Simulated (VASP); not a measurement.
Input of a VASP 6.6.1 run:

INCAR

```
SYSTEM = Al2Ru
ALGO = Fast
EDIFF = 1E-6
ENCUT = 520
GGA = PS
ISIF = 2
ISMEAR = 0
LASPH = .True.
LCHARG = .False.
LREAL = .False.
LWAVE = .False.
NBANDS = 17
NELM = 60
PREC = Accurate
SIGMA = 0.1
```

The input KPOINTS:

```
k-points
0
Gamma
  18 18 18
  0 0 0
```

Contents of POSCAR:

```
Al2Ru
1.0
   -1.5579152166      1.5579152166      4.2031346239
    1.5579152166     -1.5579152166      4.2031346239
    1.5579152166      1.5579152166     -4.2031346239
Al Ru
2 1
Direct
    0.6591911268      0.6591911268      0.0000000000
    0.3408088732      0.3408088732      0.0000000000
    0.0000000000      0.0000000000      0.0000000000
```

Potentials or basis: VASP PAW PBE potentials, release 64 (Al, Ru_pv).

The run is started by

```sh
$ cat potpaw_PBE.64/Al/POTCAR potpaw_PBE.64/Ru_pv/POTCAR > POTCAR
$ mpirun -np 1 vasp_std > vasp.out
```

(1) Estimate the pressure.

(2) Predict the largest force.

Results:

(1) 1.1 GPa.

(2) 0.004 eV/Å.

Caveat: the PAW data sets were made with another functional, which shifts forces and pressure a little.

Timing: the PBEsol single point behind this (3 atoms in its input) took 19 min on one MPI rank of Intel Xeon 8259CL. The host was shared, so the time is rough.
